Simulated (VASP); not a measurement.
# TaN (P6_3/mmc) in VASP: single point with HSE06

Aim: the single point of TaN with HSE06.

Program: VASP 6.6.1. These are calculated values, not measurements. Logs are shortened: lines on timing, memory, paths and dates and some standing lists are left out, and cuts for length are marked.

## Step 1: The cell of the first run

It takes space group P6_3/mmc (No. 194, hexagonal). Conventional cell: a = 2.922 Å, b = 2.922 Å, c = 5.917 Å, α = 90.00°, β = 90.00°, γ = 120.00°. Ta (site symmetry -3m) has 6 N at 2.24 Å and 8 Ta at 2.92 to 2.96 Å within 3.0 Å. Within 3.0 Å of N (site symmetry -6m2) lie 6 Ta at 2.24 Å and 6 N at 2.92 Å.

## Step 2: Single point, HSE06

File POSCAR:

```
TaN
1.0
    2.9217699809      0.0000000000      0.0000000000
   -1.4608849905      2.5303270275      0.0000000000
    0.0000000000      0.0000000000      5.9165150000
Ta N
2 2
Direct
    0.0000000000      0.0000000000      0.5000000000
    0.0000000000      0.0000000000      0.0000000000
    0.3333333333      0.6666666667      0.2500000000
    0.6666666667      0.3333333333      0.7500000000
```

File INCAR.step1:

```
PREC = Accurate ; ENCUT = 520
EDIFF = 1E-5 ; ISMEAR = -1
SIGMA = 0.05 ; LREAL = False
LASPH = True ; NELM = 100
ALGO = Normal ; ISIF = 2
LWAVE = True ; LCHARG = False
NBANDS = 24 ; GGA = PE
```

File INCAR.step2:

```
PREC = Accurate ; ENCUT = 520
EDIFF = 1E-7 ; ISMEAR = -1
SIGMA = 0.05 ; LREAL = False
LASPH = True ; NELM = 100
ALGO = Normal ; ISIF = 2
LWAVE = False ; LCHARG = False
GGA = PE ; LHFCALC = True
HFSCREEN = 0.2079 ; PRECFOCK = Normal
NBANDS = 24 ; ISTART = 1
```

File KPOINTS:

```
regular mesh
0
Gamma
  6 6 3
```

Potentials or basis: VASP PAW PBE potentials, release 64 (Ta_pv, N).

On the command line:

```sh
cat potpaw_PBE.64/Ta_pv/POTCAR potpaw_PBE.64/N/POTCAR > POTCAR
cp INCAR.step1 INCAR
mpirun -np 1 vasp_std > vasp.out
cp INCAR.step2 INCAR
mpirun -np 1 vasp_std > vasp.out
```

OUTCAR:

```text
PREC = Accurate
   ENCUT = 520
   EDIFF = 1E-7
   ISMEAR = -1
   LREAL = False
   LASPH = True
   NELM = 100
   ISIF = 2
   GGA = PE
   LHFCALC = True
   HFSCREEN = 0.2079
   PRECFOCK = Normal
   ISTART = 1

 ion  position               nearest neighbor table
   1  0.000  0.000  0.500-   3 2.24   4 2.24   4 2.24   3 2.24   4 2.24   3 2.24   2 2.96   2 2.96

   2  0.000  0.000  0.000-   3 2.24   4 2.24   4 2.24   3 2.24   4 2.24   3 2.24   1 2.96   1 2.96

   3  0.333  0.667  0.250-   1 2.24   2 2.24   1 2.24   2 2.24   1 2.24   2 2.24
   4  0.667  0.333  0.750-   1 2.24   2 2.24   1 2.24   2 2.24   1 2.24   2 2.24

  LATTYP: Found a hexagonal cell.
 ALAT       =     2.9217699809
 C/A-ratio  =     2.0249763119

  Lattice vectors:

 A1 = (   2.9217699809,   0.0000000000,   0.0000000000)
 A2 = (  -1.4608849905,   2.5303270275,   0.0000000000)
 A3 = (   0.0000000000,   0.0000000000,   5.9165150000)

Analysis of symmetry for initial positions (statically):
=====================================================================
 Subroutine PRICEL returns:
 Original cell was already a primitive cell.

 Routine SETGRP: Setting up the symmetry group for a
 hexagonal supercell.

 Subroutine GETGRP returns: Found 24 space group operations
 (whereof 12 operations were pure point group operations)
 out of a pool of 24 trial point group operations.

The static configuration has the point symmetry D_3d.
 The point group associated with its full space group is D_6h.

Analysis of symmetry for dynamics (positions and initial velocities):
=====================================================================
 Subroutine PRICEL returns:
 Original cell was already a primitive cell.

 Routine SETGRP: Setting up the symmetry group for a
 hexagonal supercell.

 Subroutine GETGRP returns: Found 24 space group operations
 (whereof 12 operations were pure point group operations)
 out of a pool of 24 trial point group operations.

The dynamic configuration has the point symmetry D_3d.
 The point group associated with its full space group is D_6h.

 Subroutine INISYM returns: Found 24 space group operations
 (whereof 12 operations are pure point group operations),
 and found     1 'primitive' translations

----------------------------------------------------------------------------------------

                                     Primitive cell

  volume of cell :      43.7410

  direct lattice vectors                    reciprocal lattice vectors
     2.921769981  0.000000000  0.000000000     0.342258291  0.197602916  0.000000000
    -1.460884991  2.530327027  0.000000000     0.000000000  0.395205833  0.000000000
     0.000000000  0.000000000  5.916515000     0.000000000  0.000000000  0.169018417

  length of vectors
     2.921769981  2.921769981  5.916515000     0.395205833  0.395205833  0.169018417

  position of ions in fractional coordinates (direct lattice)
     0.000000000  0.000000000  0.500000000
     0.000000000  0.000000000  0.000000000
     0.333333333  0.666666667  0.250000000
     0.666666667  0.333333333  0.750000000

  ion indices of the primitive-cell ions
   primitive index   ion index
                 1           1
                 2           2
                 3           3
                 4           4

----------------------------------------------------------------------------------------

 KPOINTS: regular mesh

Automatic generation of k-mesh.
 Grid dimensions read from file:
 generate k-points for:    6    6    3

 Generating k-lattice:

  Cartesian coordinates                     Fractional coordinates (reciprocal lattice)
     0.057043048  0.032933819  0.000000000     0.166666667  0.000000000  0.000000000
     0.000000000  0.065867639  0.000000000     0.000000000  0.166666667  0.000000000
     0.000000000  0.000000000  0.056339472     0.000000000  0.000000000  0.333333333

  Length of vectors
     0.065867639  0.065867639  0.056339472

  Shift w.r.t. Gamma in fractional coordinates (k-lattice)
     0.000000000  0.000000000  0.000000000

 Subroutine IBZKPT returns following result:
 ===========================================

 Found     14 irreducible k-points:

 Following reciprocal coordinates:
            Coordinates               Weight
  0.000000  0.000000  0.000000      1.000000
  0.166667  0.000000  0.000000      6.000000
  0.333333  0.000000  0.000000      6.000000
  0.500000  0.000000  0.000000      3.000000
  0.166667  0.166667  0.000000      6.000000
  0.333333  0.166667  0.000000     12.000000
  0.333333  0.333333  0.000000      2.000000
  0.000000  0.000000  0.333333      2.000000
  0.166667  0.000000  0.333333     12.000000
  0.333333  0.000000  0.333333     12.000000
  0.500000  0.000000  0.333333      6.000000
  0.166667  0.166667  0.333333     12.000000
  0.333333  0.166667  0.333333     24.000000
  0.333333  0.333333  0.333333      4.000000
   k-points           NKPTS =     14   k-points in BZ     NKDIM =    108   number of bands    NBANDS=     24
   number of dos      NEDOS =    301   number of ions     NIONS =      4
   total plane-waves  NPLWV =  27648
   dimension x,y,z NGX =    24 NGY =   24 NGZ =   48
   dimension x,y,z NGXF=    48 NGYF=   48 NGZF=   96
   ions per type =               2   2
   NGX,Y,Z   is equivalent  to a cutoff of  13.66, 13.66, 13.49 a.u.
   NGXF,Y,Z  is equivalent  to a cutoff of  27.31, 27.31, 26.97 a.u.
 SYSTEM =  unknown system
   PREC   = accura    normal or accurate (medium, high low for compatibility)
   ISTART =      1    job   : 0-new  1-cont  2-samecut
   ICHARG =      0    charge: 1-file 2-atom 10-const
   ISPIN  =      1    spin polarized calculation?
   LNONCOLLINEAR =      F non collinear calculations
   LSORBIT =      F    spin-orbit coupling
   LASPH  =      T    aspherical Exc in radial PAW
   ENCUT  =  520.0 eV  38.22 Ry    6.18 a.u.   5.43  5.43 11.00*2*pi/ulx,y,z
   NELM   =    100;   NELMIN=  2; NELMDL=  0     # of ELM steps
   EDIFF  = 0.1E-06   stopping-criterion for ELM
   LREAL  =      F    real-space projection
   EDIFFG = 0.1E-05   stopping-criterion for IOM
   NSW    =      0    number of steps for IOM
   IBRION =     -1    ionic relax: 0-MD 1-quasi-New 2-CG
   NFREE  =      0    steps in history (QN), initial steepest desc. (CG)
   ISIF   =      2    stress and relaxation
   ISYM   =      3    0-nonsym 1-usesym 2-fastsym
   POTIM  = 0.5000    time-step for ionic-motion
   TEBEG  =    0.0;   TEEND  =   0.0 temperature during run
   PSTRESS=    0.0 pullay stress
   NELECT =      32.0000    total number of electrons
   NUPDOWN=      -1.0000    fix difference up-down
   EMIN   =  10.00;   EMAX   =-10.00  energy-range for DOS
   EFERMI =   0.00;   METHOD = LEGACY
   ISMEAR =    -1;   SIGMA  =   0.05  broadening in eV -4-tet -1-fermi 0-gaus
   EFERMI_NEDOS =   21; number of points for ismear=-14 and -15
   IALGO  =     38    algorithm
   IMIX   =      1    mixing-type and parameters
     AMIX     =   0.40;   BMIX     =  1.00
     AMIX_MAG =   1.60;   BMIX_MAG =  1.00
  volume/ion in A,a.u.               =      10.94        73.79
  Fermi-wavevector in a.u.,A,eV,Ry     =   1.475124  2.787581 29.606163  2.175992
  Thomas-Fermi vector in A             =   2.589812
   LORBIT       =      0    0 simple, 1 ext, 2 COOP (PROOUT), +10 PAW based schemes
   GGA     = PE    functional components
   LHFCALC =     T    Hartree Fock is set to
   PRECFOCK=normal    Normal, Fast or Accurate (Low or Medium for compatibility)
   ENCUT4O =  -1.0   cutoff for four orbital integrals eV
   NKREDX  =     1    reduce k-point grid by
   NKREDY  =     1    reduce k-point grid by
   NKREDZ  =     1    reduce k-point grid by
   AEXX    =    0.2500 exact exchange contribution
   HFSCREEN=    0.2079 screening length (either q_TF or 0.3 A-1)
   HFSCREENC=   0.2079 screening length for correlation (either q_TF or 0.3 A-1)
   ENCUTFOCK=  -1.0 apply spherical cutoff to Coloumb kernel
   IVDW    =     0    specifies the selected vdW correction
   LEPSILON=     F    determine dielectric tensor
   LRPA    =     F    only Hartree local field effects (RPA)
 non-spin polarized calculation
  energy-cutoff  :      520.00
  volume of cell :       43.74
 maximum number of plane-waves:      1223
 NGX is ok and might be reduce to    24

 number of electron      32.0000005 magnetization

 Free energy of the ion-electron system (eV)
  ---------------------------------------------------
  ext. energy  EPLUGINS =         0.00000000
  ---------------------------------------------------
  free energy    TOTEN  =       -51.61747930 eV

  energy without entropy =      -51.61265841  energy(sigma->0) =      -51.61506885

 E-fermi :   7.8438     XC(G=0): -10.8311

 val. band max:        7.6642594698   @ k =   0.1667   0.0000   0.3333
 cond. band min:       7.9097463856   @ k =   0.1667   0.0000   0.0000
 fundamental gap:      0.2454869158
 Fermi energy:         7.8437712353

 k-point     1 :       0.0000    0.0000    0.0000
  band No.  band energies     occupation
      1     -30.2496      2.00000
      2     -29.4097      2.00000
      3     -29.1440      2.00000
      4     -29.1440      2.00000
      5     -29.0762      2.00000
      6     -29.0762      2.00000
[... 16 lines left out ...]
     23      12.6374      0.00000
     24      14.9095      0.00000

 k-point     2 :       0.1667    0.0000    0.0000
  band No.  band energies     occupation
      1     -30.1741      2.00000
      2     -29.4691      2.00000
      3     -29.3745      2.00000
      4     -29.3626      2.00000
      5     -29.2133      2.00000
      6     -29.1386      2.00000
[... 16 lines left out ...]
     23      13.2860      0.00000
     24      14.4980      0.00000

 k-point     3 :       0.3333    0.0000    0.0000
  band No.  band energies     occupation
      1     -30.0761      2.00000
      2     -30.0151      2.00000
      3     -29.9357      2.00000
      4     -29.3488      2.00000
      5     -29.2698      2.00000
      6     -29.2605      2.00000
[... 16 lines left out ...]
     23      15.0516      0.00000
     24      16.1704      0.00000
[... 244 lines left out ...]
 k-point    13 :       0.3333    0.1667    0.3333
  band No.  band energies     occupation
      1     -30.1690      2.00000
      2     -30.0974      2.00000
      3     -29.7686      2.00000
      4     -29.5587      2.00000
      5     -29.5068      2.00000
      6     -29.4100      2.00000
[... 16 lines left out ...]
     23      15.7711      0.00000
     24      16.7291      0.00000

 k-point    14 :       0.3333    0.3333    0.3333
  band No.  band energies     occupation
      1     -29.9602      2.00000
      2     -29.9602      2.00000
      3     -29.8932      2.00000
      4     -29.8932      2.00000
      5     -29.7332      2.00000
      6     -29.3829      2.00000
[... 16 lines left out ...]
     23      17.1077      0.00000
     24      17.1077      0.00000

------------------------ aborting loop because EDIFF is reached ----------------------------------------

  FORCE on cell =-STRESS in cart. coord.  units (eV):
  Direction    XX          YY          ZZ          XY          YZ          ZX
  --------------------------------------------------------------------------------------
  -------------------------------------------------------------------------------------
  Total       -2.5170872     -2.5170872     -3.4720382      0.0000000      0.0000000      0.0000000
  in kB      -92.1977242    -92.1977242   -127.1763730      0.0000000      0.0000000      0.0000000
  external PRESSURE =    -103.8572738 kB  Pullay stress =       0.0000000 kB

 VOLUME and BASIS-vectors are now :
 -----------------------------------------------------------------------------
  energy-cutoff  :      520.00
  volume of cell :       43.74
      direct lattice vectors                 reciprocal lattice vectors
     2.921769981  0.000000000  0.000000000     0.342258291  0.197602916  0.000000000
    -1.460884991  2.530327027  0.000000000     0.000000000  0.395205833  0.000000000
     0.000000000  0.000000000  5.916515000     0.000000000  0.000000000  0.169018417

 POSITION                                       TOTAL-FORCE (eV/Angst)
 -----------------------------------------------------------------------------------
      0.00000      0.00000      2.95826         0.000000      0.000000     -0.000000
      0.00000      0.00000      0.00000         0.000000      0.000000     -0.000000
     -0.00000      1.68688      1.47913        -0.000000     -0.000000      0.000000
      1.46088      0.84344      4.43739         0.000000     -0.000000      0.000000
 -----------------------------------------------------------------------------------
    total drift:                               -0.000000     -0.000000     -0.000000

  FREE ENERGIE OF THE ION-ELECTRON SYSTEM (eV)
  ---------------------------------------------------
  free  energy   TOTEN  =       -51.6174792976 eV

  energy  without entropy=      -51.6126584113  energy(sigma->0) =      -51.61506885
```

Wall time 1.7 h (1 thread of Oxide Virtual Turin-like, shared host); peak memory 0.26 GiB.

Results:

* Free energy: -51.6175 eV
* Pressure: -10.4 GPa
* Band gap on the k mesh: zero (bands 16 and 17 overlap by 1.48 eV)

Stress tensor (GPa, compression positive):
```
 -9.22   0.00   0.00
  0.00  -9.22   0.00
  0.00   0.00 -12.72
```

Levels at points of the mesh, in eV from the Fermi level:
```
           k point  band 13  band 14  band 15  band 16  band 17  band 18  band 19  band 20
(0.00, 0.00, 0.00)    -4.01    -2.34    -2.34     0.15     0.15     1.05     1.05     3.06
(0.50, 0.00, 0.00)    -4.81    -4.05    -3.30    -2.35     3.60     4.86     5.66     6.13
```

Caveat: the k points lie up to 0.41 Å⁻¹ apart, too coarse for converged energies and pressures of a metal; the PAW data sets were made with another functional, which shifts forces and pressure a little; spin-orbit coupling is left out, which moves the levels of the heavy elements.

The gap in the log of VASP goes by the Fermi energy; the results here count the filled bands.